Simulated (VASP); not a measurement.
# Hg (P6_3/mmc) in VASP: a series of runs

Hg is run at these levels: LDA; tasks: single point.

Everything below comes from runs of VASP 6.6.1. Logs are shortened: lines on timing, memory, paths and dates and some standing lists are left out, and cuts for length are marked.

## Step 1: The cell of the first run

The structure is hexagonal, space group P6_3/mmc (No. 194). The conventional cell has a = 3.114 Å, b = 3.114 Å, c = 5.283 Å, α = 90.00°, β = 90.00°, γ = 120.00°. Hg (site symmetry -6m2) has 12 Hg at 3.11 to 3.20 Å within 4.1 Å.

## Step 2: Single point, LDA

The input, INCAR:

```
SYSTEM = Hg
PREC = Accurate ; ENCUT = 520
EDIFF = 1E-6 ; ISMEAR = -1
SIGMA = 0.1 ; LREAL = .FALSE.
LASPH = .TRUE. ; NELM = 100
ALGO = Normal ; ISIF = 2
LWAVE = .FALSE. ; LCHARG = .TRUE.
LELF = .TRUE. ; LVHAR = .TRUE.
NBANDS = 19
```

The input, KPOINTS:

```
Automatic mesh
0
G
  11 11 6
  0 0 0
```

The input, POSCAR:

```
Hg
1.0
    3.1143789863      0.0000000000      0.0000000000
   -1.5571894932      2.6971313192      0.0000000000
    0.0000000000      0.0000000000      5.2827171125
Hg
2
Direct
    0.3333333333      0.6666666667      0.2500000000
    0.6666666667      0.3333333333      0.7500000000
```

Potentials or basis: VASP PAW LDA potentials, release 64 (Hg).

Run with:

```
cat potpaw_LDA.64/Hg/POTCAR > POTCAR
mpirun -np 1 vasp_std > vasp.out
```

OUTCAR:

```text
SYSTEM = Hg
   PREC = Accurate
   ENCUT = 520
   EDIFF = 1E-6
   ISMEAR = -1
   LREAL = .FALSE.
   LASPH = .TRUE.
   NELM = 100
   ISIF = 2

 ion  position               nearest neighbor table
   1  0.333  0.667  0.250-   2 3.20   2 3.20   2 3.20   2 3.20   2 3.20   2 3.20
   2  0.667  0.333  0.750-   1 3.20   1 3.20   1 3.20   1 3.20   1 3.20   1 3.20

  LATTYP: Found a hexagonal cell.
 ALAT       =     3.1143789863
 C/A-ratio  =     1.6962345096

  Lattice vectors:

 A1 = (   3.1143789863,   0.0000000000,   0.0000000000)
 A2 = (  -1.5571894932,   2.6971313192,   0.0000000000)
 A3 = (   0.0000000000,   0.0000000000,   5.2827171125)

Analysis of symmetry for initial positions (statically):
=====================================================================
 Subroutine PRICEL returns:
 Original cell was already a primitive cell.

 Routine SETGRP: Setting up the symmetry group for a
 hexagonal supercell.

 Subroutine GETGRP returns: Found 24 space group operations
 (whereof 12 operations were pure point group operations)
 out of a pool of 24 trial point group operations.

The static configuration has the point symmetry D_3d.
 The point group associated with its full space group is D_6h.

Analysis of symmetry for dynamics (positions and initial velocities):
=====================================================================
 Subroutine PRICEL returns:
 Original cell was already a primitive cell.

 Routine SETGRP: Setting up the symmetry group for a
 hexagonal supercell.

 Subroutine GETGRP returns: Found 24 space group operations
 (whereof 12 operations were pure point group operations)
 out of a pool of 24 trial point group operations.

The dynamic configuration has the point symmetry D_3d.
 The point group associated with its full space group is D_6h.

 Subroutine INISYM returns: Found 24 space group operations
 (whereof 12 operations are pure point group operations),
 and found     1 'primitive' translations

----------------------------------------------------------------------------------------

                                     Primitive cell

  volume of cell :      44.3742

  direct lattice vectors                    reciprocal lattice vectors
     3.114378986  0.000000000  0.000000000     0.321091301  0.185382149  0.000000000
    -1.557189493  2.697131319  0.000000000     0.000000000  0.370764298  0.000000000
     0.000000000  0.000000000  5.282717113     0.000000000  0.000000000  0.189296527

  length of vectors
     3.114378986  3.114378986  5.282717113     0.370764298  0.370764298  0.189296527

  position of ions in fractional coordinates (direct lattice)
     0.333333333  0.666666667  0.250000000
     0.666666667  0.333333333  0.750000000

  ion indices of the primitive-cell ions
   primitive index   ion index
                 1           1
                 2           2

----------------------------------------------------------------------------------------

 KPOINTS: Automatic mesh

Automatic generation of k-mesh.
 Grid dimensions read from file:
 generate k-points for:   11   11    6

 Generating k-lattice:

  Cartesian coordinates                     Fractional coordinates (reciprocal lattice)
     0.029190118  0.016852923  0.000000000     0.090909091 -0.000000000  0.000000000
     0.000000000  0.033705845  0.000000000     0.000000000  0.090909091  0.000000000
     0.000000000  0.000000000  0.031549421     0.000000000  0.000000000  0.166666667

  Length of vectors
     0.033705845  0.033705845  0.031549421

  Shift w.r.t. Gamma in fractional coordinates (k-lattice)
     0.000000000  0.000000000  0.000000000

 Subroutine IBZKPT returns following result:
 ===========================================

 Found     64 irreducible k-points:

 Following reciprocal coordinates:
            Coordinates               Weight
  0.000000  0.000000  0.000000      1.000000
  0.090909 -0.000000  0.000000      6.000000
  0.181818 -0.000000  0.000000      6.000000
  0.272727 -0.000000  0.000000      6.000000
  0.363636 -0.000000  0.000000      6.000000
  0.454545 -0.000000  0.000000      6.000000
[... 16 lines left out ...]
  0.090909  0.090909  0.166667     12.000000
  0.181818  0.090909  0.166667     24.000000
 [... further k-points ...]
   k-points           NKPTS =     64   k-points in BZ     NKDIM =     64   number of bands    NBANDS=     19
   number of dos      NEDOS =    301   number of ions     NIONS =      2
   total plane-waves  NPLWV =  23040
   dimension x,y,z NGX =    24 NGY =   24 NGZ =   40
   dimension x,y,z NGXF=    48 NGYF=   48 NGZF=   80
   ions per type =               2
   NGX,Y,Z   is equivalent  to a cutoff of  12.81, 12.81, 12.59 a.u.
   NGXF,Y,Z  is equivalent  to a cutoff of  25.62, 25.62, 25.18 a.u.
 SYSTEM =  Hg
   PREC   = accura    normal or accurate (medium, high low for compatibility)
   ISTART =      0    job   : 0-new  1-cont  2-samecut
   ICHARG =      2    charge: 1-file 2-atom 10-const
   ISPIN  =      1    spin polarized calculation?
   LNONCOLLINEAR =      F non collinear calculations
   LSORBIT =      F    spin-orbit coupling
   LASPH  =      T    aspherical Exc in radial PAW
   ENCUT  =  520.0 eV  38.22 Ry    6.18 a.u.   5.79  5.79  9.82*2*pi/ulx,y,z
   NELM   =    100;   NELMIN=  2; NELMDL= -5     # of ELM steps
   EDIFF  = 0.1E-05   stopping-criterion for ELM
   LREAL  =      F    real-space projection
   EDIFFG = 0.1E-04   stopping-criterion for IOM
   NSW    =      0    number of steps for IOM
   IBRION =     -1    ionic relax: 0-MD 1-quasi-New 2-CG
   NFREE  =      0    steps in history (QN), initial steepest desc. (CG)
   ISIF   =      2    stress and relaxation
   ISYM   =      2    0-nonsym 1-usesym 2-fastsym
   POTIM  = 0.5000    time-step for ionic-motion
   TEBEG  =    0.0;   TEEND  =   0.0 temperature during run
   PSTRESS=    0.0 pullay stress
   NELECT =      24.0000    total number of electrons
   NUPDOWN=      -1.0000    fix difference up-down
   EMIN   =  10.00;   EMAX   =-10.00  energy-range for DOS
   EFERMI =   0.00;   METHOD = LEGACY
   ISMEAR =    -1;   SIGMA  =   0.10  broadening in eV -4-tet -1-fermi 0-gaus
   EFERMI_NEDOS =   21; number of points for ismear=-14 and -15
   IALGO  =     38    algorithm
   IMIX   =      4    mixing-type and parameters
     AMIX     =   0.40;   BMIX     =  1.00
     AMIX_MAG =   1.60;   BMIX_MAG =  1.00
  volume/ion in A,a.u.               =      22.19       149.73
  Fermi-wavevector in a.u.,A,eV,Ry     =   1.333833  2.520580 24.206284  1.779112
  Thomas-Fermi vector in A             =   2.462661
   LORBIT       =      0    0 simple, 1 ext, 2 COOP (PROOUT), +10 PAW based schemes
   GGA     = CA    functional components
   LHFCALC =     F    Hartree Fock is set to
   AEXX    =    0.0000 exact exchange contribution
   IVDW    =     0    specifies the selected vdW correction
   LEPSILON=     F    determine dielectric tensor
   LRPA    =     F    only Hartree local field effects (RPA)
 non-spin polarized calculation
  energy-cutoff  :      520.00
  volume of cell :       44.37
 maximum number of plane-waves:      1206
 NGX is ok and might be reduce to    24

 number of electron      23.9999998 magnetization

 Free energy of the ion-electron system (eV)
  ---------------------------------------------------
  ext. energy  EPLUGINS =         0.00000000
  ---------------------------------------------------
  free energy    TOTEN  =        -1.88317980 eV

  energy without entropy =       -1.86120238  energy(sigma->0) =       -1.87219109

 E-fermi :   2.9661     XC(G=0): -11.5245

 val. band max:        2.8600042449   @ k =   0.3636   0.2727   0.5000
 cond. band min:       3.0027001206   @ k =   0.3636   0.0909   0.0000
 fundamental gap:      0.1426958757
 Fermi energy:         2.9660966082

 k-point     1 :       0.0000    0.0000    0.0000
  band No.  band energies     occupation
      1      -6.5905      2.00000
      2      -5.4083      2.00000
      3      -4.2929      2.00000
      4      -4.1094      2.00000
      5      -4.1094      2.00000
      6      -3.9745      2.00000
[... 11 lines left out ...]
     18      18.1106      0.00000
     19      19.1542      0.00000

 k-point     2 :       0.0909   -0.0000    0.0000
  band No.  band energies     occupation
      1      -6.3855      2.00000
      2      -5.2812      2.00000
      3      -4.3122      2.00000
      4      -4.0850      2.00000
      5      -4.0132      2.00000
      6      -4.0039      2.00000
[... 11 lines left out ...]
     18      18.6844      0.00000
     19      19.2847      0.00000

 k-point     3 :       0.1818   -0.0000    0.0000
  band No.  band energies     occupation
      1      -5.8265      2.00000
      2      -5.0130      2.00000
      3      -4.3442      2.00000
      4      -4.1132      2.00000
      5      -3.9489      2.00000
      6      -3.8535      2.00000
[... 11 lines left out ...]
     18      16.8649      0.00000
     19      17.8564      0.00000

 k-point     4 :       0.2727   -0.0000    0.0000
  band No.  band energies     occupation
      1      -5.2256      2.00000
      2      -4.9706      2.00000
      3      -4.3415      2.00000
      4      -4.1254      2.00000
      5      -4.0164      2.00000
      6      -3.8836      2.00000
[... 11 lines left out ...]
     18      16.3869      0.00000
     19      17.4510      0.00000

 k-point     5 :       0.3636   -0.0000    0.0000
  band No.  band energies     occupation
      1      -5.1268      2.00000
      2      -5.0320      2.00000
      3      -4.6663      2.00000
      4      -3.9934      2.00000
      5      -3.9358      2.00000
      6      -3.8179      2.00000
[... 11 lines left out ...]
     18      16.3463      0.00000
     19      16.5936      0.00000
[... 334 lines left out ...]
      2      -5.0608      2.00000
      3      -4.5723      2.00000
      4      -4.2080      2.00000
      5      -3.9318      2.00000
      6      -3.7964      2.00000
[... 11 lines left out ...]
     18      16.1171      0.00000
     19      16.3067      0.00000

 k-point    22 :       0.4545   -0.0000    0.1667
  band No.  band energies     occupation
      1      -5.1992      2.00000
      2      -5.1746      2.00000
      3      -4.7028      2.00000
      4      -4.2284      2.00000
      5      -3.9860      2.00000
      6      -3.6840      2.00000
[... 11 lines left out ...]
     18      15.4373      0.00000
     19      16.1503      0.00000

 k-point    23 :       0.0909    0.0909    0.1667
  band No.  band energies     occupation
      1      -5.8390      2.00000
      2      -5.0313      2.00000
      3      -4.3558      2.00000
      4      -4.1354      2.00000
      5      -4.1261      2.00000
      6      -3.8796      2.00000
[... 11 lines left out ...]
     18      16.8226      0.00000
     19      17.6079      0.00000

 k-point    24 :       0.1818    0.0909    0.1667
  band No.  band energies     occupation
      1      -5.2539      2.00000
      2      -4.8046      2.00000
      3      -4.3713      2.00000
      4      -4.2226      2.00000
      5      -4.1636      2.00000
      6      -3.8944      2.00000
[... 11 lines left out ...]
     18      16.0460      0.00000
     19      17.6753      0.00000

 [... further k-points ...]
[... 5 lines left out ...]
  --------------------------------------------------------------------------------------
  -------------------------------------------------------------------------------------
  Total        0.1674972      0.1674972      0.1430502     -0.0000000     -0.0000000      0.0000000
  in kB        6.0476596      6.0476596      5.1649726     -0.0000000     -0.0000000      0.0000000
  external PRESSURE =       5.7534306 kB  Pullay stress =       0.0000000 kB

 VOLUME and BASIS-vectors are now :
 -----------------------------------------------------------------------------
  energy-cutoff  :      520.00
  volume of cell :       44.37
      direct lattice vectors                 reciprocal lattice vectors
     3.114378986  0.000000000  0.000000000     0.321091301  0.185382149  0.000000000
    -1.557189493  2.697131319  0.000000000     0.000000000  0.370764298  0.000000000
     0.000000000  0.000000000  5.282717113     0.000000000  0.000000000  0.189296527

 POSITION                                       TOTAL-FORCE (eV/Angst)
 -----------------------------------------------------------------------------------
     -0.00000      1.79809      1.32068        -0.000000      0.000000      0.000000
      1.55719      0.89904      3.96204         0.000000      0.000000      0.000000
 -----------------------------------------------------------------------------------
    total drift:                                0.000000     -0.000000      0.000000

  FREE ENERGIE OF THE ION-ELECTRON SYSTEM (eV)
  ---------------------------------------------------
  free  energy   TOTEN  =        -1.8831798011 eV

  energy  without entropy=       -1.8612023843  energy(sigma->0) =       -1.87219109
```

Wall time 41 s (1 thread of Oxide Virtual Turin-like, shared host); peak memory 0.14 GiB.

What came out:

```yaml
Free_energy: -1.8832 eV
Pressure: 0.6 GPa
Band_gap_on_the_k_mesh: zero (bands 12 and 13 overlap by 2.02 eV)
```

Caveat: spin-orbit coupling is left out, which moves the levels of the heavy elements.

## Step 3: Single point, LDA (19.52 Å³/atom)

This run uses another cell than the first one, of 19.52 Å³/atom.

The input, INCAR:

```
  PREC = Accurate
  ENCUT = 520
  EDIFF = 1E-7
  ISMEAR = -1
  SIGMA = 0.1
  LREAL = False
  LASPH = True
  NELM = 100
  ALGO = Normal
  ISIF = 2
  LWAVE = False
  LCHARG = False
  GGA = CA
  NBANDS = 19
```

The input, KPOINTS:

```
regular mesh
0
Gamma
  13 13 7
```

The input, POSCAR:

```
Hg
1.0
    2.9844594635      0.0000000000      0.0000000000
   -1.4922297318      2.5846177120      0.0000000000
    0.0000000000      0.0000000000      5.0623431344
Hg
2
Direct
    0.3333333333      0.6666666667      0.2500000000
    0.6666666667      0.3333333333      0.7500000000
```

Potentials or basis: VASP PAW LDA potentials, release 64 (Hg).

Run with:

```
cat potpaw_LDA.64/Hg/POTCAR > POTCAR
mpirun -np 1 vasp_std > vasp.out
```

Run time: 54 s. Hardware: 1 thread of Oxide Virtual Turin-like, shared host; peak memory 0.14 GiB.

The run converged. Its results:

| Item | Value |
| --- | --- |
| Free energy | -1.7124 eV |
| Pressure | 10.9 GPa |
| Band gap on the k mesh | zero (bands 12 and 13 overlap by 2.12 eV) |

Stress tensor (GPa, compression positive):
```
11.12  0.00  0.00
 0.00 11.12  0.00
 0.00  0.00 10.42
```

Levels at points of the mesh, in eV from the Fermi level:
| k point | band 9 | band 10 | band 11 | band 12 | band 13 | band 14 | band 15 | band 16 |
| --- | --- | --- | --- | --- | --- | --- | --- | --- |
| (0.00, 0.00, 0.00) | -7.22 | -6.37 | -6.37 | -3.00 | -1.82 | 13.49 | 13.93 | 14.66 |

Caveat: the cell stands under pressure; spin-orbit coupling is left out, which moves the levels of the heavy elements.

[end of part 1 of 2]

The gap in the log of VASP goes by the Fermi energy; the results here count the filled bands.